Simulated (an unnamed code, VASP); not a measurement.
# CuBr2N2 in VASP and in the unnamed code

```
Cu Br N
1.0
     3.83719   -3.88729    0.00000
     3.83719    3.88729    0.00000
    -0.73808    0.00000    3.96251
Cu Br N
1 2 2
Direct
  0.00000 0.00000 0.00000
  0.75273 0.75273 0.57773
  0.24727 0.24727 0.42227
  0.24109 0.75891 0.00000
  0.75891 0.24109 0.00000
```

Alike in both runs: task single point; functional PBE; k mesh 2 × 2 × 2; occupations gaussian, width 0.1 eV; collinear spin.

```csv
,VASP,unnamed code
version,VASP 6.6.1,unnamed code
potentials or method,"VASP PAW PBE potentials, release 64 (Cu_sv_GW, Br, N)","scalar-relativistic, plane waves, PAW"
plane-wave cutoff (eV),820,420
valence electrons in the cell,43,43
```

|  | VASP | unnamed code | unnamed code less VASP |
| --- | --- | --- | --- |
| gap on the k mesh at the Fermi level (eV) | 0.11 | 0.12 | +0.013 |
| least direct gap on the mesh (eV) | 0.11 | 0.12 | +0.013 |
| pressure (GPa) | 0.6 | 0.9 | +0.29 |
| traceless stress, the component that is largest in VASP (GPa) | 0.95 | 0.97 | +0.016 |
| rms of the force components (eV/Å) | 0.070 | 0.069 | -0.0004 |
| net moment per atom (μB) | 0.99 | 0.99 | +0.001 |
| size of the moment on the site where the two differ most (μB) | 1.50 | 1.58 | +0.082 |

Site moments also hang on the region over which each program counts them. Atom by atom the forces differ by 0.003 eV/Å (rms over components). The functional is the same, so the differences come from potentials, cutoffs and numerics.

The k mesh is coarse, so the values compare programs but aren't converged.

How long it took:

|  | VASP | unnamed code |
| --- | --- | --- |
| wall time | not given | 20 s |
| run on | 1 core | 1 thread |
| processor | Intel Xeon 6975P-C (Granite Rapids) | not recorded |
| launch command | `mpirun -np 1 vasp_std > vasp.out` | `dft run input.yaml --threads 1 --pin off --max-ram 1331MiB --backend cpu --events-out ev --progress --plain --runs-dir out` |

Each run was timed once on a host shared with other jobs, which can slow it. A time includes anything else that the run computed. The unnamed code was a development build. These times show the scale of the cost.
